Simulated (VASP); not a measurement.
# BaTe (Pm-3m) in VASP: further runs

Aim: see how the results for BaTe move with the level of theory and the settings. Levels: PBE, r2SCAN, PBE0. Tasks: single point.

Program: VASP 6.6.1. These are calculated values, not measurements. Logs are shortened: lines on timing, memory, paths and dates and some standing lists are left out, and cuts for length are marked.

## Step 1: The cell of the first run

It takes space group Pm-3m (No. 221, cubic). Conventional cell: a = 4.245 Å, b = 4.245 Å, c = 4.245 Å, α = 90.00°, β = 90.00°, γ = 90.00°. Within 4.8 Å of Ba (site symmetry m-3m) lie 8 Te at 3.68 Å and 6 Ba at 4.24 Å. Within 4.8 Å of Te (site symmetry m-3m) lie 8 Ba at 3.68 Å and 6 Te at 4.24 Å.

## Step 2: Single point, PBE

Contents of INCAR:

```
SYSTEM = BaTe
ALGO = Normal
EDIFF = 1E-6
ENCUT = 520
GGA = PE
ISIF = 2
ISMEAR = 0
LASPH = .True.
LCHARG = .True.
LELF = .True.
LREAL = .False.
LVHAR = .True.
LWAVE = .False.
NBANDS = 15
NELM = 100
PREC = Accurate
SIGMA = 0.01
```

Contents of KPOINTS:

```
k-points
0
Gamma
  4 4 4
  0 0 0
```

Contents of POSCAR:

```
BaTe
1.0
    4.2448181592      0.0000000000      0.0000000000
    0.0000000000      4.2448181592      0.0000000000
    0.0000000000      0.0000000000      4.2448181592
Ba Te
1 1
Direct
    0.0000000000      0.0000000000      0.0000000000
    0.5000000000      0.5000000000      0.5000000000
```

Potentials or basis: VASP PAW PBE potentials, release 64 (Ba_sv, Te).

Started as:

```
> cat potpaw_PBE.64/Ba_sv/POTCAR potpaw_PBE.64/Te/POTCAR > POTCAR
> mpirun -np 1 vasp_std > vasp.out
```

OUTCAR:

```text
SYSTEM = BaTe
   EDIFF = 1E-6
   ENCUT = 520
   GGA = PE
   ISIF = 2
   ISMEAR = 0
   LASPH = .True.
   LREAL = .False.
   NELM = 100
   PREC = Accurate

 ion  position               nearest neighbor table
   1  0.000  0.000  0.000-   2 3.68   2 3.68   2 3.68   2 3.68   2 3.68   2 3.68   2 3.68   2 3.68

   2  0.500  0.500  0.500-   1 3.68   1 3.68   1 3.68   1 3.68   1 3.68   1 3.68   1 3.68   1 3.68

  LATTYP: Found a simple cubic cell.
 ALAT       =     4.2448181592

  Lattice vectors:

 A1 = (   4.2448181592,   0.0000000000,   0.0000000000)
 A2 = (   0.0000000000,   4.2448181592,   0.0000000000)
 A3 = (   0.0000000000,   0.0000000000,   4.2448181592)

Analysis of symmetry for initial positions (statically):
=====================================================================
 Subroutine PRICEL returns:
 Original cell was already a primitive cell.

 Routine SETGRP: Setting up the symmetry group for a
 simple cubic supercell.

 Subroutine GETGRP returns: Found 48 space group operations
 (whereof 48 operations were pure point group operations)
 out of a pool of 48 trial point group operations.

The static configuration has the point symmetry O_h .

Analysis of symmetry for dynamics (positions and initial velocities):
=====================================================================
 Subroutine PRICEL returns:
 Original cell was already a primitive cell.

 Routine SETGRP: Setting up the symmetry group for a
 simple cubic supercell.

 Subroutine GETGRP returns: Found 48 space group operations
 (whereof 48 operations were pure point group operations)
 out of a pool of 48 trial point group operations.

The dynamic configuration has the point symmetry O_h .

 Subroutine INISYM returns: Found 48 space group operations
 (whereof 48 operations are pure point group operations),
 and found     1 'primitive' translations

----------------------------------------------------------------------------------------

                                     Primitive cell

  volume of cell :      76.4852

  direct lattice vectors                    reciprocal lattice vectors
     4.244818159  0.000000000  0.000000000     0.235581352  0.000000000  0.000000000
     0.000000000  4.244818159  0.000000000     0.000000000  0.235581352  0.000000000
     0.000000000  0.000000000  4.244818159     0.000000000  0.000000000  0.235581352

  length of vectors
     4.244818159  4.244818159  4.244818159     0.235581352  0.235581352  0.235581352

  position of ions in fractional coordinates (direct lattice)
     0.000000000  0.000000000  0.000000000
     0.500000000  0.500000000  0.500000000

  ion indices of the primitive-cell ions
   primitive index   ion index
                 1           1
                 2           2

----------------------------------------------------------------------------------------

 KPOINTS: k-points

Automatic generation of k-mesh.
 Grid dimensions read from file:
 generate k-points for:    4    4    4

 Generating k-lattice:

  Cartesian coordinates                     Fractional coordinates (reciprocal lattice)
     0.058895338  0.000000000  0.000000000     0.250000000  0.000000000  0.000000000
     0.000000000  0.058895338  0.000000000     0.000000000  0.250000000  0.000000000
     0.000000000  0.000000000  0.058895338     0.000000000  0.000000000  0.250000000

  Length of vectors
     0.058895338  0.058895338  0.058895338

  Shift w.r.t. Gamma in fractional coordinates (k-lattice)
     0.000000000  0.000000000  0.000000000

 Subroutine IBZKPT returns following result:
 ===========================================

 Found     10 irreducible k-points:

 Following reciprocal coordinates:
            Coordinates               Weight
  0.000000  0.000000  0.000000      1.000000
  0.250000  0.000000  0.000000      6.000000
  0.500000  0.000000  0.000000      3.000000
  0.250000  0.250000  0.000000     12.000000
  0.500000  0.250000  0.000000     12.000000
  0.500000  0.500000  0.000000      3.000000
  0.250000  0.250000  0.250000      8.000000
  0.500000  0.250000  0.250000     12.000000
  0.500000  0.500000  0.250000      6.000000
  0.500000  0.500000  0.500000      1.000000
   k-points           NKPTS =     10   k-points in BZ     NKDIM =     10   number of bands    NBANDS=     15
   number of dos      NEDOS =    301   number of ions     NIONS =      2
   total plane-waves  NPLWV =  32768
   dimension x,y,z NGX =    32 NGY =   32 NGZ =   32
   dimension x,y,z NGXF=    64 NGYF=   64 NGZF=   64
   ions per type =               1   1
   NGX,Y,Z   is equivalent  to a cutoff of  12.53, 12.53, 12.53 a.u.
   NGXF,Y,Z  is equivalent  to a cutoff of  25.07, 25.07, 25.07 a.u.
 SYSTEM =  BaTe
   PREC   = accura    normal or accurate (medium, high low for compatibility)
   ISTART =      0    job   : 0-new  1-cont  2-samecut
   ICHARG =      2    charge: 1-file 2-atom 10-const
   ISPIN  =      1    spin polarized calculation?
   LNONCOLLINEAR =      F non collinear calculations
   LSORBIT =      F    spin-orbit coupling
   LASPH  =      T    aspherical Exc in radial PAW
   ENCUT  =  520.0 eV  38.22 Ry    6.18 a.u.   7.89  7.89  7.89*2*pi/ulx,y,z
   NELM   =    100;   NELMIN=  2; NELMDL= -5     # of ELM steps
   EDIFF  = 0.1E-05   stopping-criterion for ELM
   LREAL  =      F    real-space projection
   EDIFFG = 0.1E-04   stopping-criterion for IOM
   NSW    =      0    number of steps for IOM
   IBRION =     -1    ionic relax: 0-MD 1-quasi-New 2-CG
   NFREE  =      0    steps in history (QN), initial steepest desc. (CG)
   ISIF   =      2    stress and relaxation
   ISYM   =      2    0-nonsym 1-usesym 2-fastsym
   POTIM  = 0.5000    time-step for ionic-motion
   TEBEG  =    0.0;   TEEND  =   0.0 temperature during run
   PSTRESS=    0.0 pullay stress
   NELECT =      16.0000    total number of electrons
   NUPDOWN=      -1.0000    fix difference up-down
   EMIN   =  10.00;   EMAX   =-10.00  energy-range for DOS
   EFERMI =   0.00;   METHOD = LEGACY
   ISMEAR =     0;   SIGMA  =   0.01  broadening in eV -4-tet -1-fermi 0-gaus
   EFERMI_NEDOS =   21; number of points for ismear=-14 and -15
   IALGO  =     38    algorithm
   IMIX   =      4    mixing-type and parameters
     AMIX     =   0.40;   BMIX     =  1.00
     AMIX_MAG =   1.60;   BMIX_MAG =  1.00
  volume/ion in A,a.u.               =      38.24       258.07
  Fermi-wavevector in a.u.,A,eV,Ry     =   0.971827  1.836487 12.849998  0.944448
  Thomas-Fermi vector in A             =   2.102076
   LORBIT       =      0    0 simple, 1 ext, 2 COOP (PROOUT), +10 PAW based schemes
   GGA     = PE    functional components
   LHFCALC =     F    Hartree Fock is set to
   AEXX    =    0.0000 exact exchange contribution
   IVDW    =     0    specifies the selected vdW correction
   LEPSILON=     F    determine dielectric tensor
   LRPA    =     F    only Hartree local field effects (RPA)
 non-spin polarized calculation
 Gauss-broadening in eV      SIGMA  =   0.01
  energy-cutoff  :      520.00
  volume of cell :       76.49
 maximum number of plane-waves:      2103
 NGX is ok and might be reduce to    32

 number of electron      15.9999999 magnetization

 Free energy of the ion-electron system (eV)
  ---------------------------------------------------
  ext. energy  EPLUGINS =         0.00000000
  ---------------------------------------------------
  free energy    TOTEN  =        -8.25111069 eV

  energy without entropy =       -8.25111069  energy(sigma->0) =       -8.25111069

 E-fermi :   3.9839     XC(G=0):  -8.8288

 val. band max:        3.9262219806   @ k =   0.5000   0.5000   0.0000
 cond. band min:       4.6637736708   @ k =   0.0000   0.0000   0.0000
 fundamental gap:      0.7375516902
 Fermi energy:         3.9838791883

 k-point     1 :       0.0000    0.0000    0.0000
  band No.  band energies     occupation
      1     -24.2175      2.00000
      2      -9.2491      2.00000
      3      -9.2491      2.00000
      4      -9.2491      2.00000
      5      -6.4794      2.00000
      6       3.5469      2.00000
      7       3.5469      2.00000
      8       3.5469      2.00000
      9       4.6638      0.00000
     10       4.6638      0.00000
     11       6.3461      0.00000
     12       8.4588      0.00000
     13       8.4588      0.00000
     14       8.4588      0.00000
     15      12.3798      0.00000

 k-point     2 :       0.2500    0.0000    0.0000
  band No.  band energies     occupation
      1     -24.2039      2.00000
      2      -9.5570      2.00000
      3      -9.2231      2.00000
      4      -9.2231      2.00000
      5      -6.0931      2.00000
      6       1.6176      2.00000
      7       3.2851      2.00000
      8       3.2851      2.00000
      9       4.9962      0.00000
     10       6.2671      0.00000
     11       8.1426      0.00000
     12       8.6427      0.00000
     13       8.7496      0.00000
     14       8.7496      0.00000
     15      10.1164      0.00000

 k-point     3 :       0.5000    0.0000    0.0000
  band No.  band energies     occupation
      1     -24.1901      2.00000
      2      -9.8188      2.00000
      3      -9.1967      2.00000
      4      -9.1967      2.00000
      5      -5.7075      2.00000
      6       0.4934      2.00000
      7       3.0337      2.00000
      8       3.0337      2.00000
      9       5.4683      0.00000
     10       8.7434      0.00000
     11       8.8572      0.00000
     12       8.8682      0.00000
     13       8.9250      0.00000
     14       9.4548      0.00000
     15       9.4548      0.00000

 k-point     4 :       0.2500    0.2500    0.0000
  band No.  band energies     occupation
      1     -24.1906      2.00000
      2      -9.5340      2.00000
      3      -9.4340      2.00000
      4      -9.2005      2.00000
      5      -5.9396      2.00000
      6       1.6155      2.00000
      7       2.3528      2.00000
      8       3.3555      2.00000
      9       5.6721      0.00000
     10       7.0072      0.00000
     11       7.2011      0.00000
     12       7.4841      0.00000
     13       9.1207      0.00000
     14      10.0939      0.00000
     15      11.1567      0.00000

 k-point     5 :       0.5000    0.2500    0.0000
  band No.  band energies     occupation
      1     -24.1772      2.00000
      2      -9.7184      2.00000
      3      -9.4104      2.00000
      4      -9.1778      2.00000
      5      -5.8020      2.00000
      6       1.0879      2.00000
      7       2.3400      2.00000
      8       3.3959      2.00000
      9       5.6215      0.00000
     10       7.2348      0.00000
     11       7.5343      0.00000
     12       8.0408      0.00000
     13       8.4557      0.00000
     14      10.3864      0.00000
     15      10.6022      0.00000

 k-point     6 :       0.5000    0.5000    0.0000
  band No.  band energies     occupation
      1     -24.1642      2.00000
      2      -9.6103      2.00000
      3      -9.6103      2.00000
      4      -9.1586      2.00000
      5      -5.9098      2.00000
      6       1.8585      2.00000
      7       1.8585      2.00000
      8       3.9262      2.00000
      9       4.8808      0.00000
     10       6.4369      0.00000
     11       6.8096      0.00000
     12       6.8096      0.00000
     13      10.1254      0.00000
     14      10.7679      0.00000
     15      12.0360      0.00000

 k-point     7 :       0.2500    0.2500    0.2500
  band No.  band energies     occupation
      1     -24.1776      2.00000
      2      -9.4958      2.00000
      3      -9.4001      2.00000
      4      -9.4001      2.00000
      5      -5.8489      2.00000
      6       2.0654      2.00000
      7       2.0654      2.00000
      8       2.1419      2.00000
      9       6.5993      0.00000
     10       6.5993      0.00000
     11       7.3594      0.00000
     12       8.7476      0.00000
     13       8.7476      0.00000
     14       8.9718      0.00000
     15      12.4752      0.00000

 k-point     8 :       0.5000    0.2500    0.2500
  band No.  band energies     occupation
      1     -24.1646      2.00000
      2      -9.6453      2.00000
      3      -9.3927      2.00000
      4      -9.3657      2.00000
      5      -5.7635      2.00000
      6       1.2741      2.00000
      7       1.7859      2.00000
      8       2.7005      2.00000
      9       6.4436      0.00000
     10       6.5493      0.00000
     11       6.9631      0.00000
     12       9.4862      0.00000
     13       9.7649      0.00000
     14      10.5826      0.00000
     15      10.9551      0.00000

 k-point     9 :       0.5000    0.5000    0.2500
  band No.  band energies     occupation
      1     -24.1519      2.00000
      2      -9.5687      2.00000
      3      -9.5687      2.00000
      4      -9.3475      2.00000
      5      -5.7278      2.00000
      6       1.3786      2.00000
      7       1.3786      2.00000
      8       2.0624      2.00000
      9       6.2052      0.00000
     10       7.5701      0.00000
     11       7.5701      0.00000
     12       8.7828      0.00000
     13      10.2036      0.00000
     14      10.8673      0.00000
     15      11.5049      0.00000

 k-point    10 :       0.5000    0.5000    0.5000
  band No.  band energies     occupation
      1     -24.1396      2.00000
      2      -9.5262      2.00000
      3      -9.5262      2.00000
      4      -9.5262      2.00000
      5      -5.5201      2.00000
      6       0.9731      2.00000
      7       0.9731      2.00000
      8       0.9731      2.00000
      9       8.6903      0.00000
     10       8.6903      0.00000
     11       8.6903      0.00000
     12      10.2421      0.00000
     13      10.2421      0.00000
     14      10.2423      0.00000
     15      10.2854      0.00000

------------------------ aborting loop because EDIFF is reached ----------------------------------------

  FORCE on cell =-STRESS in cart. coord.  units (eV):
  Direction    XX          YY          ZZ          XY          YZ          ZX
  --------------------------------------------------------------------------------------
  -------------------------------------------------------------------------------------
  Total        0.2851382      0.2851382      0.2851382     -0.0000000      0.0000000     -0.0000000
  in kB        5.9729470      5.9729470      5.9729470     -0.0000000      0.0000000     -0.0000000
  external PRESSURE =       5.9729470 kB  Pullay stress =       0.0000000 kB

 VOLUME and BASIS-vectors are now :
 -----------------------------------------------------------------------------
  energy-cutoff  :      520.00
  volume of cell :       76.49
      direct lattice vectors                 reciprocal lattice vectors
     4.244818159  0.000000000  0.000000000     0.235581352  0.000000000  0.000000000
     0.000000000  4.244818159  0.000000000     0.000000000  0.235581352  0.000000000
     0.000000000  0.000000000  4.244818159     0.000000000  0.000000000  0.235581352

 POSITION                                       TOTAL-FORCE (eV/Angst)
 -----------------------------------------------------------------------------------
      0.00000      0.00000      0.00000         0.000000      0.000000      0.000000
      2.12241      2.12241      2.12241         0.000000      0.000000      0.000000
 -----------------------------------------------------------------------------------
    total drift:                                0.000000      0.000000     -0.000000

  FREE ENERGIE OF THE ION-ELECTRON SYSTEM (eV)
  ---------------------------------------------------
  free  energy   TOTEN  =        -8.2511106926 eV

  energy  without entropy=       -8.2511106926  energy(sigma->0) =       -8.25111069
```

It took 11 s on 1 thread of Intel Xeon Platinum 8259CL at 2.50GHz (Skylake/Cascade Lake), shared host; peak memory 0.18 GiB.

Results:

| Property | Result |
| --- | --- |
| Free energy | -8.2511 eV |
| Pressure | 0.6 GPa |
| Band gap on the k mesh | 0.74 eV (least direct gap 0.95 eV) |

Caveat: the structure was generated, so it needn't be the stable form of BaTe; semilocal functionals underestimate gaps, and a narrow one can read as zero; spin-orbit coupling is left out, which moves the levels of the heavy elements.

## Step 3: Single point, PBE

Contents of INCAR:

```
PREC = Accurate ; ENCUT = 520
EDIFF = 1E-6 ; ISMEAR = 0
SIGMA = 0.01 ; LREAL = F
LASPH = T ; NELM = 100
ALGO = Normal ; ISIF = 2
LWAVE = F ; LCHARG = F
GGA = PE ; NBANDS = 15
```

Contents of KPOINTS:

```
Automatic mesh
0
Gamma
  4 4 4
```

POSCAR is that of step 2.

Potentials or basis: VASP PAW PBE potentials, release 64 (Ba_sv, Te).

Started as:

```
> cat potpaw_PBE.64/Ba_sv/POTCAR potpaw_PBE.64/Te/POTCAR > POTCAR
> mpirun -np 1 vasp_std > vasp.out
```

It took 10 s on 1 thread of Intel Xeon Platinum 8259CL at 2.50GHz (Skylake/Cascade Lake), shared host; peak memory 0.18 GiB.

Results (log left out):

```yaml
Free_energy: -8.2511 eV
Pressure: 0.6 GPa
Band_gap_on_the_k_mesh: 0.74 eV (least direct gap 0.95 eV)
```

Levels at points of the mesh, in eV from the valence-band top:
```csv
k point,band 4,band 5,band 6,band 7,band 8,band 9,band 10,band 11,band 12,band 13
"(0.00, 0.00, 0.00)",-13.18,-10.41,-0.38,-0.38,-0.38,0.74,0.74,2.42,4.53,4.53
"(0.50, 0.00, 0.00)",-13.12,-9.63,-3.43,-0.89,-0.89,1.54,4.82,4.93,4.94,5.00
"(0.50, 0.50, 0.00)",-13.08,-9.84,-2.07,-2.07,0.00,0.95,2.51,2.88,2.88,6.20
"(0.50, 0.50, 0.50)",-13.45,-9.45,-2.95,-2.95,-2.95,4.76,4.76,4.76,6.32,6.32
```

Caveat: the structure was generated, so it needn't be the stable form of BaTe; semilocal functionals underestimate gaps, and a narrow one can read as zero; spin-orbit coupling is left out, which moves the levels of the heavy elements.

[end of part 1 of 2]
